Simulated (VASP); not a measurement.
La3Hf:

```
Hf La
1.0
     5.51000    0.00000    0.00000
     0.00000    5.51000    0.00000
     0.00000    0.00000    5.51000
Hf La
1 3
Direct
  0.00000 0.00000 0.00000
  0.50000 0.00000 0.00000
  0.00000 0.00000 0.50000
  0.00000 0.50000 0.00000
```

```yaml
Program: VASP 6.6.1
Task: relaxation of cell and atoms
Functional: PBE
Potentials_or_basis: VASP PAW PBE potentials, release 64 (Hf_pv, La)
Cutoff: 500 eV
k_mesh: 5 × 5 × 5
Occupations: methfessel-paxton, width 0.1 eV
Spin: no spin polarisation
```

At the start: pressure 7.0 GPa; volume 41.82 Å³/atom.

Question: How do energy, volume and symmetry change on relaxing?

Answer: Over 3 steps the energy falls by 180.1 meV/atom and the volume is 51.56 Å³/atom (+23.3 %); space group Pm-3m (No. 221, to 0.1 Å) before and after.

Step by step:
```csv
step,energy change (eV),largest force (eV/Å),pressure (GPa),volume (Å³)
1,0.0000,0.0000,6.96,167.28
2,-0.6970,0.0000,-0.80,215.25
3,-0.7204,0.0000,0.02,206.24
```

Final structure:
```cif
data_structure
_symmetry_space_group_name_H-M 'P 1'
_symmetry_Int_Tables_number 1
_cell_length_a 5.9082
_cell_length_b 5.9082
_cell_length_c 5.9082
_cell_angle_alpha 90.000
_cell_angle_beta 90.000
_cell_angle_gamma 90.000
_cell_volume 206.24
loop_
_atom_site_label
_atom_site_type_symbol
_atom_site_fract_x
_atom_site_fract_y
_atom_site_fract_z
_atom_site_occupancy
Hf1 Hf 0.00000 0.00000 0.00000 1
La1 La 0.50000 0.00000 0.00000 1
La2 La 0.00000 0.00000 0.50000 1
La3 La 0.00000 0.50000 0.00000 1
```

Caveat: the volume moved by over 15 % at a fixed basis, so the end points are rough.

The PBE cell relaxation behind this (4 atoms in its input) took 6.5 min (wall time) on one MPI rank of Intel Xeon 8481C. Command: `mpirun -np 1 vasp_std > vasp.out`. The host was shared with other jobs.
